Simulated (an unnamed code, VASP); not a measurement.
# Hf2N in VASP and in the unnamed code

POSCAR

```
Hf2N
1.0
    5.3131240200      0.0000000000      0.0000000000
    0.0000000000      5.3131240200      0.0000000000
    0.0000000000      0.0000000000      3.2420983900
Hf N
4 2
Direct
    0.2955363700      0.2955363700      0.0000000000
    0.7044636300      0.7044636300      0.0000000000
    0.7955363700      0.2044636300      0.5000000000
    0.2044636300      0.7955363700      0.5000000000
    0.0000000000      0.0000000000      0.0000000000
    0.5000000000      0.5000000000      0.5000000000
```

INCAR.step1

```
  PREC = Accurate
  ENCUT = 520
  ISMEAR = 0
  SIGMA = 0.3
  LREAL = False
  LASPH = True
  NELM = 100
  NBANDS = 34
  GGA = PE
  ALGO = Normal
  EDIFF = 1E-4
  LWAVE = True
  LCHARG = False
```

Contents of INCAR.step2:

```
  PREC = Accurate
  ENCUT = 520
  EDIFF = 1E-7
  ISMEAR = 0
  SIGMA = 0.3
  LREAL = False
  LASPH = True
  NELM = 100
  ALGO = Normal
  ISIF = 2
  LWAVE = False
  LCHARG = False
  METAGGA = R2SCAN
  LMIXTAU = True
  NBANDS = 34
  ISTART = 1
```

Contents of KPOINTS:

```
regular mesh
0
Gamma
  8 8 12
```

Input for the unnamed code:

```yaml
crystal:
  lattice:
    - [5.31312402, 0.0, 0.0]
    - [0.0, 5.31312402, 0.0]
    - [0.0, 0.0, 3.24209839]
  atoms:
    - { symbol: Hf, position: [0.29553637, 0.29553637, 0.0] }
    - { symbol: Hf, position: [0.70446363, 0.70446363, 0.0] }
    - { symbol: Hf, position: [0.79553637, 0.20446363, 0.5] }
    - { symbol: Hf, position: [0.20446363, 0.79553637, 0.5] }
    - { symbol: "N", position: [0.0, 0.0, 0.0] }
    - { symbol: "N", position: [0.5, 0.5, 0.5] }
basis:
  ecutwfc: 500
kpoints:
  mp_grid: { grid: [8, 8, 12] }
hamiltonian:
  xc: r2scan
scf:
  occupations: { method: gaussian, width: 0.3 }
output:
  forces: true
  stress: true
  eigenvalues: true
```

Alike in both runs: task single point; functional r2SCAN; k mesh 8 × 8 × 12; occupations gaussian, width 0.3 eV; no spin polarisation.

```csv
,VASP,unnamed code
version,VASP 6.6.1,unnamed code
potentials or method,"VASP PAW PBE potentials, release 64 (Hf_pv, N)","scalar-relativistic, plane waves, PAW"
plane-wave cutoff (eV),520,500
valence electrons in the cell,50,114
```

|  | VASP | unnamed code | unnamed code less VASP |
| --- | --- | --- | --- |
| gap on the k mesh at the Fermi level (eV) | none | none | - |
| pressure (GPa) | 0.1 | 1.5 | +1.48 |
| traceless stress, the component that is largest in VASP (GPa) | -0.08 | 0.04 | +0.115 |
| rms of the force components (eV/Å) | 0.001 | 0.009 | +0.0077 |

VASP's potentials were made for PBE, not for r2SCAN. Atom by atom the forces differ by 0.008 eV/Å (rms over components). A gap of «none» marks a metal or a gap that the smearing closes. VASP's potentials hold 50 valence electrons a cell and the unnamed code's 114, so a difference there can come from the potentials and not from the codes.

Neither program's run includes spin-orbit coupling.

Run times:

|  | VASP | unnamed code |
| --- | --- | --- |
| wall time | not given | 31 s |
| run on | 1 core | 1 thread |
| processor | virtual AMD Turin | Intel Xeon 6975P-C (Granite Rapids) |
| launch command | `mpirun -np 1 vasp_std > vasp.out` | `dft run input.yaml --threads 1 --pin off --max-ram 2560MiB --backend cpu --events-out ev --progress --plain --runs-dir out` |

Each run was timed once on a shared host, so it is rough. A time includes anything else that the run computed. The unnamed code was a development build.
